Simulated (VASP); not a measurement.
**CeO3 (ReO3 type): single point with PBE**

CeO3 (ReO3 type):

```
CELL_PARAMETERS angstrom
4.25003 0.00000 0.00000
0.00000 4.25003 0.00000
0.00000 0.00000 4.25003
ATOMIC_POSITIONS crystal
Ce 0.00000 0.00000 0.00000
O 0.50000 0.00000 0.00000
O 0.00000 0.50000 0.00000
O 0.00000 0.00000 0.50000
```

| Quantity | Value |
| --- | --- |
| Program | VASP 6.6.1 |
| Task | single point |
| Functional | PBE |
| Potentials or basis | VASP PAW PBE potentials, release 64 (Ce, O) |
| Cutoff | 520 eV |
| k mesh | 9 × 9 × 9 |
| Occupations | fermi-dirac, width 0.0612256 eV |
| Spin | no spin polarisation |

```json
{"Pressure": "3.2 GPa", "Band gap on the k mesh": "zero (band 15 reaches 0.04 eV, above the bottom of band 16 at -0.81 eV)"}
```

Levels at points of the mesh, in eV from the Fermi level:
| k point | band 12 | band 13 | band 14 | band 15 | band 16 | band 17 | band 18 | band 19 |
| --- | --- | --- | --- | --- | --- | --- | --- | --- |
| (0.00, 0.00, 0.00) | -0.88 | -0.88 | 0.56 | 0.56 | 0.56 | 2.75 | 3.31 | 3.31 |

Wall time 53 s on 1 thread of Intel(R) Xeon(R) Platinum 8488C (Sapphire Rapids) (shared host), peak memory 0.22 GiB.

Caveat: spin-orbit coupling is left out, which moves the levels of the heavy elements; the run has no spin polarisation; without U or exact exchange the f levels are misplaced, which can close gaps and shift moments and volumes. Spin polarisation is off, so any magnetic state and its effect on volume and gap are missing.
